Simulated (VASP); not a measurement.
## PbS2: single point with r2SCAN

PbS2:

```
CELL_PARAMETERS angstrom
1.90988 1.10267 5.89738
-1.90988 1.10267 5.89738
0.00000 -2.20534 5.89738
ATOMIC_POSITIONS crystal
Pb 0.00000 0.00000 0.00000
S 0.24725 0.24725 0.24725
S 0.75275 0.75275 0.75275
```

```yaml
Program: VASP 6.6.1
Task: single point
Functional: r2SCAN
Potentials_or_basis: VASP PAW PBE potentials, release 64 (Pb_d, S)
Cutoff: 550 eV
k_mesh: 6 × 6 × 6
Occupations: fermi-dirac, width 0.02 eV
Spin: no spin polarisation
```

```yaml
Pressure: 1.0 GPa
Largest_force: 0.024 eV/Å
Band_gap_on_the_k_mesh: 0.22 eV, indirect (least direct gap 0.37 eV)
```

Forces in eV/Å, atoms in the order of the input:
```
Pb   0.000  0.000  0.000
S    0.000  0.000  0.024
S    0.000  0.000 -0.024
```

Stress tensor (GPa, compression positive):
```
1.02 0.00 0.00
0.00 1.02 0.00
0.00 0.00 0.85
```

Levels at points of the mesh, in eV from the valence-band top:
| k point | band 10 | band 11 | band 12 | band 13 | band 14 | band 15 | band 16 | band 17 |
| --- | --- | --- | --- | --- | --- | --- | --- | --- |
| (0.00, 0.00, 0.00) | -0.86 | -0.48 | -0.48 | -0.16 | 0.59 | 3.70 | 5.40 | 5.40 |
| (0.50, 0.00, 0.00) | -2.52 | -2.34 | -1.37 | -0.75 | 1.10 | 4.82 | 6.94 | 7.01 |
| (0.50, 0.50, 0.00) | -2.58 | -1.94 | -0.30 | -0.15 | 0.22 | 4.41 | 6.18 | 6.46 |
| (0.50, 0.50, 0.50) | -1.06 | -1.06 | -0.28 | -0.28 | 2.07 | 3.93 | 5.60 | 5.60 |

It took 6 min on 1 thread of Intel Xeon 6975P-C, with other jobs on the host, peak memory 0.38 GiB.

Caveat: the PAW data sets were made with another functional, which shifts forces and pressure a little; spin-orbit coupling is left out, which moves the levels of the heavy elements. A k mesh can miss the band edges.
